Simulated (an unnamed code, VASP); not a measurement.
Two plane-wave programs on Si2Se

The input POSCAR:

```
Si2Se
1.0
    5.1719850000      0.0000000000      0.0000000000
   -2.5859930000      4.4790750000      0.0000000000
    0.0000000000      0.0000000000      7.0748550000
Se Si
3 6
Direct
    0.5000000000      0.0000000000      0.5000000000
    0.5000000000      0.5000000000      0.8333300000
    0.0000000000      0.5000000000      0.1666700000
    0.1599000000      0.3198000000      0.5000000000
    0.8401000000      0.1599000000      0.8333300000
    0.6802000000      0.8401000000      0.1666700000
    0.8401000000      0.6802000000      0.5000000000
    0.1599000000      0.8401000000      0.8333300000
    0.3198000000      0.1599000000      0.1666700000
```

File INCAR.step1:

```
ALGO     = Normal         # electronic algorithm
EDIFF    = 1E-4           # SCF threshold, eV
ENCUT    = 520            # plane-wave cutoff, eV
GGA      = PE             # functional
ISMEAR   = 1              # smearing method
LASPH    = T              # aspherical terms in the spheres
LCHARG   = F              # write CHGCAR
LREAL    = F              # projectors in reciprocal space
LWAVE    = T              # write WAVECAR
NBANDS   = 31             # bands
NELM     = 60             # most SCF steps
PREC     = Accurate       # precision mode
SIGMA    = 0.1102         # smearing width, eV
```

Contents of INCAR.step2:

```
ALGO     = Normal         # electronic algorithm
EDIFF    = 1E-6           # SCF threshold, eV
ENCUT    = 520            # plane-wave cutoff, eV
ISIF     = 2              # what is computed and relaxed
ISMEAR   = 1              # smearing method
ISTART   = 1            
LASPH    = T              # aspherical terms in the spheres
LCHARG   = F              # write CHGCAR
LMIXTAU  = T            
LREAL    = F              # projectors in reciprocal space
LWAVE    = F              # write WAVECAR
METAGGA  = R2SCAN         # meta-GGA
NBANDS   = 31             # bands
NELM     = 60             # most SCF steps
PREC     = Accurate       # precision mode
SIGMA    = 0.1102         # smearing width, eV
```

Contents of KPOINTS:

```
k-points
0
Gamma
  6 6 4
```

Input for the unnamed code:

```yaml
crystal:
  lattice:
    - [5.171985, 0.0, 0.0]
    - [-2.585993, 4.479075, 0.0]
    - [0.0, 0.0, 7.074855]
  atoms:
    - { symbol: Se, position: [0.5, 0.0, 0.5] }
    - { symbol: Se, position: [0.5, 0.5, 0.83333] }
    - { symbol: Se, position: [0.0, 0.5, 0.16667] }
    - { symbol: Si, position: [0.1599, 0.3198, 0.5] }
    - { symbol: Si, position: [0.8401, 0.1599, 0.83333] }
    - { symbol: Si, position: [0.6802, 0.8401, 0.16667] }
    - { symbol: Si, position: [0.8401, 0.6802, 0.5] }
    - { symbol: Si, position: [0.1599, 0.8401, 0.83333] }
    - { symbol: Si, position: [0.3198, 0.1599, 0.16667] }
  symmetry: { tolerance: 0.0003 }
kpoints:
  mp_grid: { grid: [6, 6, 4], shift: [0, 0, 0] }
  band_path:
    path:
      - [0.0, 0.0, 0.0]
      - [0.5, 0.0, 0.0]
      - [0.33333333, 0.33333333, 0.0]
      - [0.0, 0.0, 0.0]
      - [0.0, 0.0, 0.5]
      - [0.5, 0.0, 0.5]
      - [0.33333333, 0.33333333, 0.5]
      - [0.0, 0.0, 0.5]
      - [0.5, 0.0, 0.5]
      - [0.5, 0.0, 0.0]
      - [0.33333333, 0.33333333, 0.5]
    npoints: 7
magnetization:
  spin_polarized: false
scf:
  occupations: { method: methfessel_paxton, width: 0.1102 }
  lower_state_search: "off"
  max_iter: 200
hamiltonian:
  pseudopotentials: { kind: paw }
  xc: r2scan
basis:
  ecutwfc: 500
  fft_grid_basis: typed
output:
  forces: true
  stress: true
  eigenvalues: true
  bader: true
  populations: true
  elf: true
  write_potential: true
  volumetric_format: npy
  dos:
    e_range: [-12, 8]
    de: 0.05
    projected: { site_lists: { Se: [Se], Si: [Si] } }
  write_density: true
checkpoint:
  read: saved_state
```

Alike in both runs: task single point; functional r2SCAN; k mesh 6 × 6 × 4; occupations methfessel-paxton of order 1, width 0.1102 eV; no spin polarisation.

|  | VASP | unnamed code |
| --- | --- | --- |
| version | VASP 6.6.1 | unnamed code |
| potentials or method | VASP PAW PBE potentials, release 64 (Se, Si) | PAW plane waves |
| plane-wave cutoff (eV) | 520 | 500 |
| valence electrons in the cell | 42 | 72 |

```csv
,VASP,unnamed code,unnamed code less VASP
pressure (GPa),-1.2,-1.3,-0.02
"traceless stress, the component that is largest in VASP (GPa)",-1.76,-1.77,-0.010
rms of the force components (eV/Å),0.091,0.091,-0.0002
```

VASP's potentials were made for PBE, not for r2SCAN. Atom by atom the forces differ by 0.000 eV/Å (rms over components). The functional is the same, so the differences come from potentials, cutoffs and numerics. VASP's potentials hold 42 valence electrons a cell and the unnamed code's 72, so a difference there can come from the potentials and not from the codes. The unnamed code's warnings: structure snapped to symmetry.

Cost of the runs:

|  | unnamed code | VASP |
| --- | --- | --- |
| wall time | 97 s | not given |
| run on | 1 thread | 1 core |
| processor | Intel Xeon 6975P-C (Granite Rapids) | AMD EPYC 7R13 (Zen 3) |
| launch command | `dft run input.yaml --threads 1 --pin off --max-ram 2560MiB --backend cpu --events-out ev --progress --plain --runs-dir out` | `mpirun -np 1 vasp_std > vasp.out` |

Each time is that of a single run on a host shared with other jobs, which can slow it. A time includes anything else that the run computed. The unnamed code was a development build.
